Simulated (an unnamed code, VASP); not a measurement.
## Two plane-wave programs on AlNi3

INCAR

```
SYSTEM = AlNi3
  ALGO = Fast
  EDIFF = 1E-7
  ENCUT = 520
  GGA = PS
  ISIF = 2
  ISMEAR = 0
  LASPH = .TRUE.
  LCHARG = .FALSE.
  LREAL = .FALSE.
  LWAVE = .FALSE.
  NBANDS = 24
  NELM = 100
  PREC = Accurate
  SIGMA = 0.15
```

File KPOINTS:

```
k-points
0
G
  14 14 14
  0 0 0
```

File POSCAR:

```
AlNi3
1.0
    0.2724118814      2.8800559281      2.8800559281
    2.8800559281      0.2724118814      2.8800559281
    2.8800559281      2.8800559281      0.2724118814
Al Ni
1 3
Direct
    0.5000000000      0.5000000000      0.5000000000
    0.2500000000      0.2500000000      0.2500000000
    0.0000000000      0.0000000000      0.0000000000
    0.7500000000      0.7500000000      0.7500000000
```

Input for the unnamed code:

```yaml
crystal:
  lattice:
    - [0.2724118814, 2.8800559281, 2.8800559281]
    - [2.8800559281, 0.2724118814, 2.8800559281]
    - [2.8800559281, 2.8800559281, 0.2724118814]
  atoms:
    - { symbol: Al, position: [0.5, 0.5, 0.5] }
    - { symbol: Ni, position: [0.25, 0.25, 0.25] }
    - { symbol: Ni, position: [0.0, 0.0, 0.0] }
    - { symbol: Ni, position: [0.75, 0.75, 0.75] }
basis:
  ecutwfc: 520.0
kpoints:
  mp_grid: { grid: [14, 14, 14] }
hamiltonian:
  xc: pbesol
  pseudopotentials: { kind: paw, paw: { folder: soft_1 } }
scf:
  occupations: { method: gaussian, width: 0.15 }
output:
  forces: true
  stress: true
  eigenvalues: true
  write_density: true
  write_potential: true
  elf: true
  volumetric_format: npy
```

Alike in both runs: task single point; functional PBEsol; k mesh 14 × 14 × 14; occupations gaussian, width 0.15 eV; no spin polarisation.

|  | VASP | unnamed code |
| --- | --- | --- |
| version | VASP 6.6.1 | unnamed code |
| potentials or method | VASP PAW PBE potentials, release 64 (Al, Ni) | scalar-relativistic, plane waves, PAW |
| plane-wave cutoff (eV) | 520 | 520 |
| valence electrons in the cell | 33 | 57 |

The unnamed code gave:

- gap on the k mesh at the Fermi level (eV): none
- pressure (GPa): 20.3
- traceless stress, the component that is largest in VASP (GPa): -13.65
- rms of the force components (eV/Å): 0.066

Q: Estimate VASP's values.

A: gap on the k mesh at the Fermi level (eV): none; pressure (GPa): 20.3; traceless stress, the component that is largest in VASP (GPa): -13.55; rms of the force components (eV/Å): 0.059.

VASP's potentials were made for PBE, not for PBEsol, and the unnamed code warns of the same on its side. Atom by atom the forces differ by 0.006 eV/Å (rms over components). A gap of «none» marks a metal or a gap that the smearing closes. VASP's potentials hold 33 valence electrons a cell and the unnamed code's 57, so a difference there can come from the potentials and not from the codes.

Run times:

- unnamed code: 11 s of wall time on 4 threads of an AMD EPYC 7R43 (Zen 3), started by `dft run input.yaml --threads 4 --pin off --max-ram 8192MiB --backend cpu --events-out ev --progress --plain --runs-dir out`.

Each run was timed once on a host shared with other jobs, which can slow it. A run may also have computed things that aren't shown. The unnamed code was a development build.
